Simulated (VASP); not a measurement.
Here is a VASP 6.6.1 calculation.

Contents of INCAR:

```
SYSTEM = HfB2
  PREC = Accurate
  ENCUT = 500
  EDIFF = 1E-6
  ISMEAR = 0
  SIGMA = 0.15
  LREAL = .False.
  LASPH = .True.
  NELM = 120
  ALGO = Normal
  ISIF = 2
  LWAVE = .False.
  LCHARG = .False.
  GGA = CA
  NBANDS = 15
  GGA_COMPAT = .False.
```

File KPOINTS:

```
regular mesh
0
Gamma
  11 11 8
  0 0 0
```

The input POSCAR:

```
HfB2
1.0
    3.1027700617      0.0000000000      0.0000000000
   -1.5513850308      2.6870776955      0.0000000000
    0.0000000000      0.0000000000      3.4228524508
Hf B
1 2
Direct
    0.0000000000      0.0000000000      0.0000000000
    0.3333333333      0.6666666667      0.5000000000
    0.6666666667      0.3333333333      0.5000000000
```

Potentials or basis: VASP PAW LDA potentials, release 64 (Hf_pv, B).

Command:

```sh
$ cat potpaw_LDA.64/Hf_pv/POTCAR potpaw_LDA.64/B/POTCAR > POTCAR
$ mpirun -np 1 vasp_std > vasp.out
```

Task: Estimate the band gap on the k mesh.

Result: Zero (bands 8 and 9 overlap by 1.08 eV).

Task: Estimate the pressure.

Result: 0.7 GPa.

Stress tensor (GPa, compression positive):
```
0.50 0.00 0.00
0.00 0.50 0.00
0.00 0.00 1.04
```

Caveat: spin-orbit coupling is left out, which moves the levels of the heavy elements.

Timing: the LDA single point behind this (3 atoms in its input) took 20 s (wall time) on one MPI rank of Intel Xeon (Emerald Rapids). The host was shared with other jobs.
